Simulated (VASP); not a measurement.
Set up this calculation in VASP 6.6.1, as the native input.

- Task: single point
- Functional: HSE06
- Potentials or basis: VASP PAW PBE potentials, release 64 (Hf_pv, C)
- Cutoff: 520 eV
- k mesh: 6 × 6 × 4
- Occupations: fermi-dirac, width 0.05 eV
- Spin: no spin polarisation
- Dipole correction: no
- Grid for exact exchange (PRECFOCK): Normal
- Further INCAR settings: ALGO = Normal; EDIFF = 1e-06; NBANDS = 22
- Share of exact exchange: 0.25
- Screening parameter: 0.2079 1/Å

Crystal: HfC.

```
Hf C
1.0
     3.30641    0.00000    0.00000
    -1.65320    2.86343    0.00000
     0.00000    0.00000    5.25242
Hf C
2 2
Direct
  0.33333 0.66667 0.25000
  0.66667 0.33333 0.75000
  0.00000 0.00000 0.50000
  0.00000 0.00000 0.00000
```

The input as run:

POSCAR

```
HfC
1.0
    3.3064071819      0.0000000000      0.0000000000
   -1.6532035909      2.8634326148      0.0000000000
    0.0000000000      0.0000000000      5.2524184567
Hf C
2 2
Direct
    0.3333333333      0.6666666667      0.2500000000
    0.6666666667      0.3333333333      0.7500000000
    0.0000000000      0.0000000000      0.5000000000
    0.0000000000      0.0000000000      0.0000000000
```

INCAR.step1

```
PREC     = Accurate       # precision mode
ENCUT    = 520            # plane-wave cutoff, eV
EDIFF    = 1E-5           # SCF threshold, eV
ISMEAR   = -1             # smearing method
SIGMA    = 0.05           # smearing width, eV
LREAL    = F              # projectors in reciprocal space
LASPH    = T              # aspherical terms in the spheres
NELM     = 80             # most SCF steps
ALGO     = Normal         # electronic algorithm
ISIF     = 2              # what is computed and relaxed
LWAVE    = T              # write WAVECAR
LCHARG   = F              # write CHGCAR
GGA      = PE             # functional
NBANDS   = 22             # bands
KPAR     = 4
```

INCAR.step2

```
PREC     = Accurate       # precision mode
ENCUT    = 520            # plane-wave cutoff, eV
EDIFF    = 1E-6           # SCF threshold, eV
ISMEAR   = -1             # smearing method
SIGMA    = 0.05           # smearing width, eV
LREAL    = F              # projectors in reciprocal space
LASPH    = T              # aspherical terms in the spheres
NELM     = 80             # most SCF steps
ALGO     = Normal         # electronic algorithm
ISIF     = 2              # what is computed and relaxed
LWAVE    = F              # write WAVECAR
LCHARG   = F              # write CHGCAR
GGA      = PE             # functional
LHFCALC  = T              # exact exchange
HFSCREEN = 0.2079         # screening, 1/A
PRECFOCK = Normal       
ISTART   = 1            
NBANDS   = 22             # bands
KPAR     = 4
```

KPOINTS

```
Automatic mesh
0
Gamma
  6 6 4
```

Potentials or basis: VASP PAW PBE potentials, release 64 (Hf_pv, C).

The run is started by

```console
$ cat potpaw_PBE.64/Hf_pv/POTCAR potpaw_PBE.64/C/POTCAR > POTCAR
$ cp INCAR.step1 INCAR
$ mpirun -np 4 vasp_std > vasp.out
$ cp INCAR.step2 INCAR
$ mpirun -np 4 vasp_std > vasp.out
```

Results of the run:

The pressure is -2.9 GPa and the band gap on the k mesh is zero (bands 14 and 15 overlap by 1.58 eV).

Caveat: the k points lie up to 0.37 Å⁻¹ apart, too coarse for converged energies and pressures of a metal; the PAW data sets were made with another functional, which shifts forces and pressure a little; spin-orbit coupling is left out, which moves the levels of the heavy elements.

Run time: 50 min on 4 MPI ranks on Oxide Virtual Turin-like Processor (shared host), peak memory 0.28 GiB a rank.
